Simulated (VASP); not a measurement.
A run of VASP 6.6.1 is set up as follows.

The input INCAR:

```
  PREC = Accurate
  ENCUT = 520
  EDIFF = 1E-6
  ISMEAR = 0
  SIGMA = 0.1
  LREAL = F
  LASPH = T
  NELM = 80
  ALGO = Normal
  ISIF = 2
  LWAVE = F
  LCHARG = F
  LDIPOL = T
  IDIPOL = 3
  DIPOL = 0.5 0.5 0.375
  GGA = PE
  IBRION = 2
  NSW = 36
  EDIFFG = -0.025
```

Contents of KPOINTS:

```
Automatic mesh
0
Gamma
  12 12 1
```

File POSCAR:

```
SiRu4
1.0
    2.7197977464      0.0000000000      0.0000000000
   -1.3598988732      2.3554139415      0.0000000000
    0.0000000000      0.0000000000     21.8663388848
Ru Si
4 1
Selective dynamics
Direct
    0.6666666667      0.3333333333      0.1829295714  F F F
    0.3333333333      0.6666666667      0.2811778375  F F F
    0.6666666667      0.3333333333      0.3790816284  F F F
    0.3333333333      0.6666666667      0.4740774823  F F F
    1.0000000000      1.0000000000      0.5581790032  F F T
```

Potentials or basis: VASP PAW PBE potentials, release 64 (Ru_pv, Si).

Launch:

```sh
$ cat potpaw_PBE.64/Ru_pv/POTCAR potpaw_PBE.64/Si/POTCAR > POTCAR
$ mpirun -np 1 vasp_std > vasp.out
```

(1) Estimate the energy gained by relaxing.

(2) Predict the band gap on the k mesh.

Results:

(1) 37.2 meV/atom.

(2) zero (bands 30 and 31 overlap by 2.18 eV).

Time and hardware: the PBE relaxation behind this (5 atoms in its input) took 11 min of wall time on one MPI rank of Intel Xeon (Emerald Rapids). The host was shared with other jobs, which can slow a run.
